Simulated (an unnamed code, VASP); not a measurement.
## Zn2SnO: VASP beside the unnamed code

```
Zn Sn O
1.0
     4.15266    0.00000    0.00000
    -2.07633    3.59631    0.00000
     0.00000    0.00000    4.93399
Zn Sn O
2 1 1
Direct
  0.00000 0.00000 0.00000
  0.33333 0.66667 0.50000
  0.33333 0.66667 0.00000
  0.66667 0.33333 0.50000
```

Alike in both runs: task single point; functional PBE; k mesh 6 × 6 × 4; occupations gaussian, width 0.1 eV; no spin polarisation.

|  | VASP | unnamed code |
| --- | --- | --- |
| version | VASP 6.6.1 | unnamed code |
| potentials or method | VASP PAW PBE potentials, release 64 (Zn, Sn_d, O) | scalar-relativistic, plane waves, PAW |
| plane-wave cutoff (eV) | 600 | 420 |
| valence electrons in the cell | 44 | 44 |

```csv
,VASP,unnamed code,unnamed code less VASP
gap on the k mesh at the Fermi level (eV),none,none,-
pressure (GPa),9.6,9.5,-0.11
"traceless stress, the component that is largest in VASP (GPa)",5.38,5.40,+0.023
```

A gap of «none» marks a metal or a gap that the smearing closes.

Time and hardware:

|  | VASP | unnamed code |
| --- | --- | --- |
| wall time | not given | 14 s |
| run on | 1 core | 1 thread |
| processor | AMD EPYC 9R45 (Zen 5) | Intel Xeon at 2.5 GHz (Skylake/Cascade Lake) |
| launch command | `mpirun -np 1 vasp_std > vasp.out` | `dft run input.yaml --threads 1 --pin off --max-ram 2560MiB --backend cpu --events-out ev --progress --plain --runs-dir out` |

Each time is that of a single run on a host shared with other jobs, which can slow it. A time includes anything else that the run computed. The unnamed code was a development build. These times show the scale of the cost.
